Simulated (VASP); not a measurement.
# Sn3Te2O (R-3m) in VASP: single point with PBE

Aim: the single point of Sn3Te2O with PBE.

All numbers are computed with VASP 6.6.1; they aren't measurements. Logs are shortened: lines on timing, memory, paths and dates and some standing lists are left out, and cuts for length are marked.

## (1) The cell of the first run

The structure is trigonal, space group R-3m (No. 166). Conventional cell: a = 6.721 Å, b = 6.721 Å, c = 11.636 Å, α = 90.00°, β = 90.00°, γ = 120.00°. Within 3.7 Å of Sn (site symmetry 2/m) lie 2 O at 2.74 Å and 6 Te at 3.08 to 3.68 Å and 4 Sn at 3.36 Å. Within 4.0 Å of Te (site symmetry 3m) lie 4 Te at 2.98 to 3.98 Å and 9 Sn at 3.08 to 3.68 Å and 3 O at 3.91 Å. O (site symmetry -3m) has 6 Sn at 2.74 Å within 3.6 Å.

The cell was generated, and may not be a known phase.

## (2) Single point, PBE

INCAR

```
SYSTEM = Sn3Te2O
PREC = Accurate
ENCUT = 600
EDIFF = 1E-6
ISMEAR = 0
SIGMA = 0.15
LREAL = .False.
LASPH = .True.
NELM = 120
ALGO = Normal
ISIF = 2
LWAVE = .False.
LCHARG = .False.
GGA = PE
NBANDS = 39
GGA_COMPAT = .False.
```

KPOINTS

```
regular mesh
0
Gamma
  3 3 3
  0 0 0
```

POSCAR

```
Sn3Te2O
1.0
    3.3607440760      1.9403264984      3.8786031012
   -3.3607440760      1.9403264984      3.8786031012
    0.0000000000     -3.8806529924      3.8786031033
Sn Te O
3 2 1
Direct
    0.5000000000      0.0000000000      0.5000000000
    0.5000000000      0.5000000000      0.0000000000
    0.0000000000      0.5000000000      0.5000000000
    0.8717622343      0.8717622343      0.8717622343
    0.1282377657      0.1282377657      0.1282377657
    0.5000000000      0.5000000000      0.5000000000
```

Potentials or basis: VASP PAW PBE potentials, release 64 (Sn_d, Te, O).

Command:

```sh
$ cat potpaw_PBE.64/Sn_d/POTCAR potpaw_PBE.64/Te/POTCAR potpaw_PBE.64/O/POTCAR > POTCAR
$ mpirun -np 1 vasp_std > vasp.out
```

OUTCAR:

```text
SYSTEM = Sn3Te2O
   PREC = Accurate
   ENCUT = 600
   EDIFF = 1E-6
   ISMEAR = 0
   LREAL = .False.
   LASPH = .True.
   NELM = 120
   ISIF = 2
   GGA = PE

 ion  position               nearest neighbor table
   1  0.500  0.000  0.500-   6 2.74   6 2.74   4 3.08   5 3.08   2 3.36   2 3.36   3 3.36   3 3.36
                             5 3.68   4 3.68   5 3.68   4 3.68
   2  0.500  0.500  0.000-   6 2.74   6 2.74   4 3.08   5 3.08   3 3.36   1 3.36   1 3.36   3 3.36
                             5 3.68   4 3.68   5 3.68   4 3.68
   3  0.000  0.500  0.500-   6 2.74   6 2.74   4 3.08   5 3.08   2 3.36   2 3.36   1 3.36   1 3.36
                             5 3.68   4 3.68   4 3.68   5 3.68
   4  0.872  0.872  0.872-   5 2.98   3 3.08   1 3.08   2 3.08   1 3.68   3 3.68   1 3.68   3 3.68
                             2 3.68   2 3.68
   5  0.128  0.128  0.128-   4 2.98   3 3.08   1 3.08   2 3.08   1 3.68   3 3.68   3 3.68   1 3.68
                             2 3.68   2 3.68
   6  0.500  0.500  0.500-   2 2.74   2 2.74   3 2.74   1 2.74   1 2.74   3 2.74

  LATTYP: Found a trigonal (rhomboedric) cell.
 ALAT       =     5.4866227938
 COS(alpha) =     0.2496037200

  Lattice vectors:

 A1 = (   3.3607440760,   1.9403264984,   3.8786031012)
 A2 = (  -3.3607440760,   1.9403264984,   3.8786031012)
 A3 = (   0.0000000000,  -3.8806529924,   3.8786031033)

Analysis of symmetry for initial positions (statically):
=====================================================================
 Subroutine PRICEL returns:
 Original cell was already a primitive cell.

 Routine SETGRP: Setting up the symmetry group for a
 trigonal (rhombohedral) supercell.

 Subroutine GETGRP returns: Found 12 space group operations
 (whereof 12 operations were pure point group operations)
 out of a pool of 12 trial point group operations.

The static configuration has the point symmetry D_3d.

Analysis of symmetry for dynamics (positions and initial velocities):
=====================================================================
 Subroutine PRICEL returns:
 Original cell was already a primitive cell.

 Routine SETGRP: Setting up the symmetry group for a
 trigonal (rhombohedral) supercell.

 Subroutine GETGRP returns: Found 12 space group operations
 (whereof 12 operations were pure point group operations)
 out of a pool of 12 trial point group operations.

The dynamic configuration has the point symmetry D_3d.

 Subroutine INISYM returns: Found 12 space group operations
[... 88 lines left out ...]
   EDIFFG = 0.1E-04   stopping-criterion for IOM
   NSW    =      0    number of steps for IOM
   IBRION =     -1    ionic relax: 0-MD 1-quasi-New 2-CG
   NFREE  =      0    steps in history (QN), initial steepest desc. (CG)
   ISIF   =      2    stress and relaxation
   ISYM   =      2    0-nonsym 1-usesym 2-fastsym
   POTIM  = 0.5000    time-step for ionic-motion
   TEBEG  =    0.0;   TEEND  =   0.0 temperature during run
   PSTRESS=    0.0 pullay stress
   NELECT =      60.0000    total number of electrons
   NUPDOWN=      -1.0000    fix difference up-down
   EMIN   =  10.00;   EMAX   =-10.00  energy-range for DOS
   EFERMI =   0.00;   METHOD = LEGACY
   ISMEAR =     0;   SIGMA  =   0.15  broadening in eV -4-tet -1-fermi 0-gaus
   EFERMI_NEDOS =   21; number of points for ismear=-14 and -15
   IALGO  =     38    algorithm
   IMIX   =      4    mixing-type and parameters
     AMIX     =   0.40;   BMIX     =  1.00
     AMIX_MAG =   1.60;   BMIX_MAG =  1.00
  volume/ion in A,a.u.               =      25.29       170.68
  Fermi-wavevector in a.u.,A,eV,Ry     =   1.201562  2.270624 19.643438  1.443752
  Thomas-Fermi vector in A             =   2.337368
   LORBIT       =      0    0 simple, 1 ext, 2 COOP (PROOUT), +10 PAW based schemes
   GGA     = PE    functional components
   LHFCALC =     F    Hartree Fock is set to
   AEXX    =    0.0000 exact exchange contribution
   IVDW    =     0    specifies the selected vdW correction
   LEPSILON=     F    determine dielectric tensor
   LRPA    =     F    only Hartree local field effects (RPA)
 non-spin polarized calculation
 Gauss-broadening in eV      SIGMA  =   0.15
  energy-cutoff  :      600.00
  volume of cell :      151.75
 maximum number of plane-waves:      5073
 NGX is ok and might be reduce to    48

 number of electron      60.0000017 magnetization

 Free energy of the ion-electron system (eV)
  ---------------------------------------------------
  ext. energy  EPLUGINS =         0.00000000
  ---------------------------------------------------
  free energy    TOTEN  =       -23.63074653 eV

  energy without entropy =      -23.61256556  energy(sigma->0) =      -23.62165605

 E-fermi :   7.2650     XC(G=0): -10.0654

 val. band max:        7.2199754707   @ k =  -0.3333   0.3333   0.3333
 cond. band min:       7.5457649170   @ k =   0.3333   0.0000  -0.0000
 fundamental gap:      0.3257894464
 Fermi energy:         7.2650318515

 k-point     1 :       0.0000    0.0000    0.0000
  band No.  band energies     occupation
      1     -14.5497      2.00000
      2     -14.5473      2.00000
      3     -14.5473      2.00000
      4     -14.4991      2.00000
      5     -14.4920      2.00000
      6     -14.4843      2.00000
[... 241 lines left out ...]
     38      11.4269      0.00000
     39      12.2869      0.00000

------------------------ aborting loop because EDIFF is reached ----------------------------------------

  FORCE on cell =-STRESS in cart. coord.  units (eV):
  Direction    XX          YY          ZZ          XY          YZ          ZX
  --------------------------------------------------------------------------------------
  -------------------------------------------------------------------------------------
  Total        0.1559237      0.1559237     -0.1384699      0.0000000     -0.0000000      0.0000000
  in kB        1.6462128      1.6462128     -1.4619383      0.0000000     -0.0000000      0.0000000
  external PRESSURE =       0.6101624 kB  Pullay stress =       0.0000000 kB

 VOLUME and BASIS-vectors are now :
 -----------------------------------------------------------------------------
  energy-cutoff  :      600.00
  volume of cell :      151.75
      direct lattice vectors                 reciprocal lattice vectors
     3.360744076  1.940326498  3.878603101     0.148776577  0.085896197  0.085941594
    -3.360744076  1.940326498  3.878603101    -0.148776577  0.085896197  0.085941594
     0.000000000 -3.880652992  3.878603103     0.000000000 -0.171792394  0.085941594

 POSITION                                       TOTAL-FORCE (eV/Angst)
 -----------------------------------------------------------------------------------
      1.68037     -0.97016      3.87860        -0.000000     -0.000000      0.000000
      0.00000      1.94033      3.87860         0.000000      0.000000     -0.000000
     -1.68037     -0.97016      3.87860         0.000000      0.000000      0.000000
      0.00000      0.00000     10.14366         0.000000      0.000000      0.024803
      0.00000      0.00000      1.49215         0.000000     -0.000000     -0.024803
      0.00000      0.00000      5.81790        -0.000000     -0.000000     -0.000000
 -----------------------------------------------------------------------------------
    total drift:                                0.000000      0.000000     -0.000000

  FREE ENERGIE OF THE ION-ELECTRON SYSTEM (eV)
  ---------------------------------------------------
  free  energy   TOTEN  =       -23.6307465349 eV

  energy  without entropy=      -23.6125655624  energy(sigma->0) =      -23.62165605
```

Run time: 52 s. Hardware: 1 thread of Intel Xeon 8481C, shared host; peak memory 0.32 GiB.

Results:

```yaml
Free_energy: -23.6307 eV
Pressure: 0.1 GPa
Largest_force: 0.025 eV/Å
Band_gap_on_the_k_mesh: zero (bands 30 and 31 overlap by 0.79 eV)
```

Forces in eV/Å, atoms in the order of the input:
```
Sn   0.000  0.000  0.000
Sn   0.000  0.000  0.000
Sn   0.000  0.000  0.000
Te   0.000  0.000  0.025
Te   0.000  0.000 -0.025
O    0.000  0.000  0.000
```

Caveat: the k points lie up to 0.40 Å⁻¹ apart, too coarse for converged energies and pressures of a metal; semilocal functionals underestimate gaps, and a narrow one can read as zero; spin-orbit coupling is left out, which moves the levels of the heavy elements.

The gap in the log of VASP goes by the Fermi energy; the results here count the filled bands.